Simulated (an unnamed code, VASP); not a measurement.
Two plane-wave programs on Fe

```
Fe
1.0
     3.77347    0.00000    0.00000
    -1.88673    3.26792    0.00000
     0.00000    0.00000    2.37118
Fe
3
Cartesian
  0.0000 0.0000 0.0000
  0.0000 2.1786 1.1856
  1.8867 1.0893 1.1856
```

Alike in both runs: functional LDA; k mesh 9 × 9 × 13; occupations fermi-dirac, width 0.1 eV; no spin polarisation.

The unnamed code relaxed the structure, and its values are those at the end. VASP's run is a single point on that final structure, the one shown.

```csv
,VASP,unnamed code
version,VASP 6.6.1,unnamed code
potentials or method,"VASP PAW LDA potentials, release 64 (Fe_sv)","plane waves (420 eV) with PAW, scalar-relativistic"
plane-wave cutoff (eV),690,420
valence electrons in the cell,48,48
```

The unnamed code gave:

```
pressure (GPa) : 0.0
```

Question: Which values does VASP return?

Answer: Pressure (GPa): -1.2.

The unnamed code warns that its potentials were made for another functional, while VASP's fit it. LDA's correlation is that of Perdew and Zunger in VASP and of Perdew and Wang (1992) in the unnamed code.

Run times:

|  | unnamed code | VASP |
| --- | --- | --- |
| wall time | 18 s | not given |
| run on | 2 threads | 1 core |
| processor | Arm Neoverse V1 | Intel Xeon Platinum 8488C (Sapphire Rapids) |
| launch command | not recorded | `mpirun -np 1 vasp_std > vasp.out` |

Each time is that of a single run on a shared host, so it is rough. The unnamed code's time covers its whole relaxation, of 8 steps. The unnamed code was a development build.
